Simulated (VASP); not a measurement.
WS2: single point with PBE+D3(BJ)

The system is WS2, a slab with vacuum.

```xyz
3
Lattice="3.1576 0.0000 0.0000 -1.5788 2.7346 0.0000 0.0000 0.0000 20.0668" Properties=species:S:1:pos:R:3 pbc="T T T"
W     0.0000    0.0000   10.0334
S     0.0000    1.8230   11.6343
S     1.5788    0.9115    8.4325
```

```
Program                : VASP 6.6.1
Task                   : single point
Functional             : PBE
Dispersion             : D3(BJ)
Potentials or basis    : VASP PAW PBE potentials, release 64 (W_sv, S)
Cutoff                 : 400 eV
k mesh                 : 12 × 12 × 1
Occupations            : gaussian, width 0.05 eV
Spin                   : no spin polarisation
Dipole correction      : yes
Further INCAR settings : ALGO = Normal; EDIFF = 1e-06; NBANDS = 20; NELMDL = -8
```

```json
{
 "Largest force": "0.011 eV/Å",
 "Band gap on the k mesh": "zero (bands 13 and 14 overlap by 0.99 eV)",
 "Dispersion energy per atom": "-0.310 eV"
}
```

Forces in eV/Å, atoms in the order of the input:
```
W    0.000  0.000  0.000
S    0.000  0.000  0.011
S    0.000  0.000 -0.011
```

Levels at points of the mesh, in eV from the Fermi level:
| k point | band 11 | band 12 | band 13 | band 14 | band 15 | band 16 |
| --- | --- | --- | --- | --- | --- | --- |
| (0.00, 0.00, 0.00) | -1.09 | -0.74 | -0.74 | -0.39 | -0.39 | 3.43 |
| (0.50, 0.00, 0.00) | -3.24 | -2.35 | -1.85 | 1.84 | 2.42 | 3.80 |

It took 94 s on 1 thread of Intel Xeon 8481C, with other jobs on the host, peak memory 0.28 GiB.

Caveat: spin-orbit coupling is left out, which moves the levels of the heavy elements.
